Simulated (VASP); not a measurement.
TiSi2:

```
Ti Si
1.0
    -1.47287    1.71213    4.21208
     1.47287   -1.71213    4.21208
     1.47287    1.71213   -4.21208
Ti Si
1 2
Direct
  0.00000 0.00000 0.00000
  0.67008 0.67008 0.00000
  0.32992 0.32992 0.00000
```

- Program: VASP 6.6.1
- Task: relaxation of cell and atoms
- Functional: RPBE
- Potentials or basis: VASP PAW PBE potentials, release 64 (Ti_sv, Si)
- Cutoff: 600 eV
- k mesh: 12 × 12 × 12
- Occupations: fermi-dirac, width 0.05 eV
- Spin: no spin polarisation

At the start: pressure 2.5 GPa; volume 14.16 Å³/atom.

Task: How do energy, volume and symmetry change on relaxing?

Result: Over 10 steps the energy falls by 2.1 meV/atom and the volume is 14.41 Å³/atom (+1.8 %); space group Immm (No. 71, to 0.1 Å) before and after.

Step by step:
| step | energy change (eV) | largest force (eV/Å) | pressure (GPa) | volume (Å³) |
| --- | --- | --- | --- | --- |
| 1 | 0.0000 | 0.0330 | 2.46 | 42.49 |
| 2 | -0.0029 | 0.0092 | -1.72 | 43.84 |
| 3 | -0.0060 | 0.0078 | -0.07 | 43.26 |
| 4 | -0.0060 | 0.0084 | -0.02 | 43.25 |
| 5 | -0.0062 | 0.0029 | 0.02 | 43.24 |
| 6 | -0.0062 | 0.0018 | 0.06 | 43.24 |
| 7 | -0.0062 | 0.0006 | 0.06 | 43.24 |
| 8 | -0.0062 | 0.0006 | 0.06 | 43.24 |
| 9 | -0.0062 | 0.0010 | 0.06 | 43.24 |
| 10 | -0.0062 | 0.0001 | 0.07 | 43.24 |

Final structure:
```
Ti Si
1.0
    -1.48711    1.72082    4.22440
     1.48711   -1.72082    4.22440
     1.48711    1.72082   -4.22440
Ti Si
1 2
Direct
  0.00000 0.00000 0.00000
  0.67025 0.67025 0.00000
  0.32975 0.32975 0.00000
```

Caveat: the PAW data sets were made with another functional, which shifts forces and pressure a little.

Run time: the RPBE cell relaxation behind this (3 atoms in its input) took 48 min on one MPI rank of Intel Xeon 8259CL. Launch command: `mpirun -np 1 vasp_std > vasp.out`. The host was shared, so the time is rough.
